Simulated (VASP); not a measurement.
# WSeS in VASP: single point with PBEsol+D4

Aim: the single point of WSeS with PBEsol+D4.

Everything below comes from runs of VASP 6.6.1. Logs are shortened: lines on timing, memory, paths and dates and some standing lists are left out, and cuts for length are marked.

### 1 The cell of the first run

The cell holds a slab with vacuum, 3 atoms: a = 3.189 Å, b = 3.189 Å, c = 24.760 Å, α = 90.00°, β = 90.00°, γ = 120.00°.

### 2 Single point, PBEsol+D4

Contents of INCAR:

```
  PREC = Accurate
  ENCUT = 400
  EDIFF = 1E-6
  ISMEAR = 0
  SIGMA = 0.04
  LREAL = F
  LASPH = T
  NELM = 120
  ALGO = Normal
  ISIF = 2
  LWAVE = F
  LCHARG = F
  LDIPOL = T
  IDIPOL = 3
  DIPOL = 0.5 0.5 0.626
  GGA = PS
  IVDW = 13
  NBANDS = 20
  GGA_COMPAT = F
  NELMDL = -8
```

Contents of KPOINTS:

```
Automatic mesh
0
Gamma
  12 12 1
```

Contents of POSCAR:

```
WSeS
1.0
    3.1894747270      0.0000000000      0.0000000000
   -1.5947373635      2.7621661383      0.0000000000
    0.0000000000      0.0000000000     24.7600000000
S W Se
1 1 1
Direct
    0.3333333333      0.6666666667      0.5617840695
    0.6666666667      0.3333333333      0.6239005998
    0.3333333333      0.6666666667      0.6929558262
```

Potentials or basis: VASP PAW PBE potentials, release 64 (S, W_sv, Se).

The run is started by

```
$ cat potpaw_PBE.64/S/POTCAR potpaw_PBE.64/W_sv/POTCAR potpaw_PBE.64/Se/POTCAR > POTCAR
$ mpirun -np 1 vasp_std > vasp.out
```

OUTCAR:

```text
PREC = Accurate
   ENCUT = 400
   EDIFF = 1E-6
   ISMEAR = 0
   LREAL = F
   LASPH = T
   NELM = 120
   ISIF = 2
   GGA = PS
   IVDW = 13
   NELMDL = -8

 ion  position               nearest neighbor table
   1  0.333  0.667  0.562-   2 2.40   2 2.40   2 2.40
   2  0.667  0.333  0.624-   1 2.40   1 2.40   1 2.40   3 2.51   3 2.51   3 2.51
   3  0.333  0.667  0.693-   2 2.51   2 2.51   2 2.51

  LATTYP: Found a hexagonal cell.
 ALAT       =     3.1894747270
 C/A-ratio  =     7.7630337655

  Lattice vectors:

 A1 = (   3.1894747270,   0.0000000000,   0.0000000000)
 A2 = (  -1.5947373635,   2.7621661383,   0.0000000000)
 A3 = (   0.0000000000,   0.0000000000,  24.7600000000)

Analysis of symmetry for initial positions (statically):
=====================================================================
 Subroutine PRICEL returns:
 Original cell was already a primitive cell.

 Routine SETGRP: Setting up the symmetry group for a
 hexagonal supercell.

 Subroutine GETGRP returns: Found  6 space group operations
 (whereof  6 operations were pure point group operations)
 out of a pool of 24 trial point group operations.

The static configuration has the point symmetry C_3v.

Analysis of symmetry for dynamics (positions and initial velocities):
=====================================================================
 Subroutine PRICEL returns:
 Original cell was already a primitive cell.

 Routine SETGRP: Setting up the symmetry group for a
 hexagonal supercell.

 Subroutine GETGRP returns: Found  6 space group operations
 (whereof  6 operations were pure point group operations)
 out of a pool of 24 trial point group operations.

The dynamic configuration has the point symmetry C_3v.

 Subroutine INISYM returns: Found  6 space group operations
 (whereof  6 operations are pure point group operations),
 and found     1 'primitive' translations

----------------------------------------------------------------------------------------

                                     Primitive cell

  volume of cell :     218.1321

  direct lattice vectors                    reciprocal lattice vectors
     3.189474727  0.000000000  0.000000000     0.313531251  0.181017352  0.000000000
    -1.594737363  2.762166138  0.000000000     0.000000000  0.362034704  0.000000000
     0.000000000  0.000000000 24.760000000     0.000000000  0.000000000  0.040387722

  length of vectors
     3.189474727  3.189474727 24.760000000     0.362034704  0.362034704  0.040387722

  position of ions in fractional coordinates (direct lattice)
     0.333333333  0.666666667  0.561784069
     0.666666667  0.333333333  0.623900600
     0.333333333  0.666666667  0.692955826

  ion indices of the primitive-cell ions
   primitive index   ion index
                 1           1
                 2           2
                 3           3

----------------------------------------------------------------------------------------

 KPOINTS: Automatic mesh

Automatic generation of k-mesh.
 Grid dimensions read from file:
 generate k-points for:   12   12    1

 Generating k-lattice:

  Cartesian coordinates                     Fractional coordinates (reciprocal lattice)
     0.026127604  0.015084779  0.000000000     0.083333333  0.000000000  0.000000000
     0.000000000  0.030169559  0.000000000     0.000000000  0.083333333  0.000000000
     0.000000000  0.000000000  0.040387722     0.000000000  0.000000000  1.000000000

  Length of vectors
     0.030169559  0.030169559  0.040387722

  Shift w.r.t. Gamma in fractional coordinates (k-lattice)
     0.000000000  0.000000000  0.000000000

 Subroutine IBZKPT returns following result:
 ===========================================

 Found     19 irreducible k-points:

 Following reciprocal coordinates:
            Coordinates               Weight
  0.000000  0.000000  0.000000      1.000000
  0.083333  0.000000  0.000000      6.000000
  0.166667  0.000000  0.000000      6.000000
  0.250000  0.000000  0.000000      6.000000
  0.333333  0.000000  0.000000      6.000000
  0.416667  0.000000  0.000000      6.000000
[... 11 lines left out ...]
  0.333333  0.250000  0.000000     12.000000
  0.333333  0.333333  0.000000      2.000000
   k-points           NKPTS =     19   k-points in BZ     NKDIM =     19   number of bands    NBANDS=     20
   number of dos      NEDOS =    301   number of ions     NIONS =      3
   total plane-waves  NPLWV =  93312
   dimension x,y,z NGX =    24 NGY =   24 NGZ =  162
   dimension x,y,z NGXF=    48 NGYF=   48 NGZF=  324
   ions per type =               1   1   1
   NGX,Y,Z   is equivalent  to a cutoff of  12.51, 12.51, 10.88 a.u.
   NGXF,Y,Z  is equivalent  to a cutoff of  25.02, 25.02, 21.75 a.u.
 SYSTEM =  unknown system
   PREC   = accura    normal or accurate (medium, high low for compatibility)
   ISTART =      0    job   : 0-new  1-cont  2-samecut
   ICHARG =      2    charge: 1-file 2-atom 10-const
   ISPIN  =      1    spin polarized calculation?
   LNONCOLLINEAR =      F non collinear calculations
   LSORBIT =      F    spin-orbit coupling
   LASPH  =      T    aspherical Exc in radial PAW
   ENCUT  =  400.0 eV  29.40 Ry    5.42 a.u.   5.20  5.20 40.38*2*pi/ulx,y,z
   NELM   =    120;   NELMIN=  2; NELMDL= -8     # of ELM steps
   EDIFF  = 0.1E-05   stopping-criterion for ELM
   LREAL  =      F    real-space projection
   EDIFFG = 0.1E-04   stopping-criterion for IOM
   NSW    =      0    number of steps for IOM
   IBRION =     -1    ionic relax: 0-MD 1-quasi-New 2-CG
   NFREE  =      0    steps in history (QN), initial steepest desc. (CG)
   ISIF   =      2    stress and relaxation
   ISYM   =      2    0-nonsym 1-usesym 2-fastsym
   POTIM  = 0.5000    time-step for ionic-motion
   TEBEG  =    0.0;   TEEND  =   0.0 temperature during run
   PSTRESS=    0.0 pullay stress
   NELECT =      26.0000    total number of electrons
   NUPDOWN=      -1.0000    fix difference up-down
   EMIN   =  10.00;   EMAX   =-10.00  energy-range for DOS
   EFERMI =   0.00;   METHOD = LEGACY
   ISMEAR =     0;   SIGMA  =   0.04  broadening in eV -4-tet -1-fermi 0-gaus
   EFERMI_NEDOS =   21; number of points for ismear=-14 and -15
   IALGO  =     38    algorithm
   IMIX   =      4    mixing-type and parameters
     AMIX     =   0.40;   BMIX     =  1.00
     AMIX_MAG =   1.60;   BMIX_MAG =  1.00
  volume/ion in A,a.u.               =      72.71       490.68
  Fermi-wavevector in a.u.,A,eV,Ry     =   0.805674  1.522503  8.831688  0.649111
  Thomas-Fermi vector in A             =   1.913963
   LORBIT       =      0    0 simple, 1 ext, 2 COOP (PROOUT), +10 PAW based schemes
   GGA     = PS    functional components
   LHFCALC =     F    Hartree Fock is set to
   AEXX    =    0.0000 exact exchange contribution
   IVDW    =    13    specifies the selected vdW correction
   LEPSILON=     F    determine dielectric tensor
   LRPA    =     F    only Hartree local field effects (RPA)
 non-spin polarized calculation
 Gauss-broadening in eV      SIGMA  =   0.04
  energy-cutoff  :      400.00
  volume of cell :      218.13
 maximum number of plane-waves:      4001
 NGX is ok and might be reduce to    24
   NGX = 11   NGY = 11   NGZ = 81

 dipolmoment           0.000000      0.000000      0.000020 electrons x Angstroem

 number of electron      26.0000003 magnetization

 dipolmoment           0.000000      0.000000     -0.033187 electrons x Angstroem

 Free energy of the ion-electron system (eV)
  ---------------------------------------------------
  ext. energy  EPLUGINS =         0.00000000
  ---------------------------------------------------
  free energy    TOTEN  =       -24.20898270 eV

  energy without entropy =      -24.20898270  energy(sigma->0) =      -24.20898270

 E-fermi :  -2.0759     XC(G=0):  -3.2393

 val. band max:       -2.3873476922   @ k =   0.3333   0.3333   0.0000
 cond. band min:      -0.5798736543   @ k =   0.1667   0.1667   0.0000
 fundamental gap:      1.8074740379
 Fermi energy:        -2.0759373606

 k-point     1 :       0.0000    0.0000    0.0000
  band No.  band energies     occupation
      1     -76.2577      2.00000
      2     -40.5461      2.00000
      3     -40.3518      2.00000
      4     -40.3518      2.00000
      5     -17.3735      2.00000
      6     -15.7947      2.00000
[... 12 lines left out ...]
     19       2.8967      0.00000
     20       3.0612      0.00000

 k-point     2 :       0.0833    0.0000    0.0000
  band No.  band energies     occupation
      1     -76.2566      2.00000
      2     -40.5419      2.00000
      3     -40.3743      2.00000
      4     -40.3570      2.00000
      5     -17.2568      2.00000
      6     -15.7416      2.00000
[... 12 lines left out ...]
     19       3.1570      0.00000
     20       3.2058      0.00000

 k-point     3 :       0.1667    0.0000    0.0000
  band No.  band energies     occupation
      1     -76.2535      2.00000
      2     -40.5305      2.00000
      3     -40.4353      2.00000
      4     -40.3712      2.00000
      5     -16.9222      2.00000
      6     -15.5904      2.00000
[... 12 lines left out ...]
     19       3.5928      0.00000
     20       3.6405      0.00000

 k-point     4 :       0.2500    0.0000    0.0000
  band No.  band energies     occupation
      1     -76.2494      2.00000
      2     -40.5179      2.00000
      3     -40.5146      2.00000
      4     -40.3906      2.00000
      5     -16.4182      2.00000
      6     -15.3669      2.00000
[... 314 lines left out ...]
 k-point    18 :       0.3333    0.2500    0.0000
  band No.  band energies     occupation
      1     -76.2397      2.00000
      2     -40.6226      2.00000
      3     -40.5243      2.00000
      4     -40.4777      2.00000
      5     -14.8911      2.00000
      6     -14.6816      2.00000
[... 12 lines left out ...]
     19       5.1841      0.00000
     20       6.5050      0.00000

 k-point    19 :       0.3333    0.3333    0.0000
  band No.  band energies     occupation
      1     -76.2392      2.00000
      2     -40.5966      2.00000
      3     -40.5640      2.00000
      4     -40.4756      2.00000
      5     -14.7940      2.00000
      6     -14.6246      2.00000
[... 12 lines left out ...]
     19       4.5652      0.00000
     20       6.7893      0.00000

------------------------ aborting loop because EDIFF is reached ----------------------------------------

 vacuum level on the upper side and lower side of the slab       (xc-potential included)        -0.343         0.323

  DFT-D4 for vdW energy calculation

  Edisp (eV):   -0.55536

  FORCE on cell =-STRESS in cart. coord.  units (eV):
  Direction    XX          YY          ZZ          XY          YZ          ZX
  --------------------------------------------------------------------------------------
  -------------------------------------------------------------------------------------
  Total       0.09233     0.09233     0.13511    -0.00000     0.00000     0.00000
  in kB       0.67813     0.67813     0.99236    -0.00000     0.00000     0.00000
  external pressure =        0.78 kB  Pullay stress =        0.00 kB

 VOLUME and BASIS-vectors are now :
 -----------------------------------------------------------------------------
  energy-cutoff  :      400.00
  volume of cell :      218.13
      direct lattice vectors                 reciprocal lattice vectors
     3.189474727  0.000000000  0.000000000     0.313531251  0.181017352  0.000000000
    -1.594737363  2.762166138  0.000000000     0.000000000  0.362034704  0.000000000
     0.000000000  0.000000000 24.760000000     0.000000000  0.000000000  0.040387722

 POSITION                                       TOTAL-FORCE (eV/Angst)
 -----------------------------------------------------------------------------------
     -0.00000      1.84144     13.90977        -0.000000     -0.000000     -0.017394
      1.59474      0.92072     15.44778         0.000000      0.000000     -0.057296
     -0.00000      1.84144     17.15759        -0.000000      0.000000      0.074690
 -----------------------------------------------------------------------------------
    total drift:                                0.000000      0.000000      0.000030

  FREE ENERGIE OF THE ION-ELECTRON SYSTEM (eV)
  ---------------------------------------------------
  free  energy   TOTEN  =       -24.7643471188 eV

  energy  without entropy=      -24.7643471188  energy(sigma->0) =      -24.76434712

 vacuum level on the upper side and lower side of the slab         2.633         3.326
```

It took 85 s on 1 thread of Intel Xeon 8481C, shared host; peak memory 0.32 GiB.

Results:

| Quantity | Value |
| --- | --- |
| Free energy | -24.7643 eV |
| Largest force | 0.075 eV/Å |
| Band gap on the k mesh | 1.81 eV (least direct gap 1.90 eV) |
| Dispersion energy per atom | -0.185 eV |

Forces on the atoms (eV/Å):
```
S    0.000  0.000 -0.017
W    0.000  0.000 -0.057
Se   0.000  0.000  0.075
```

Caveat: the PAW data sets were made with another functional, which shifts forces and pressure a little; spin-orbit coupling is left out, which moves the levels of the heavy elements.
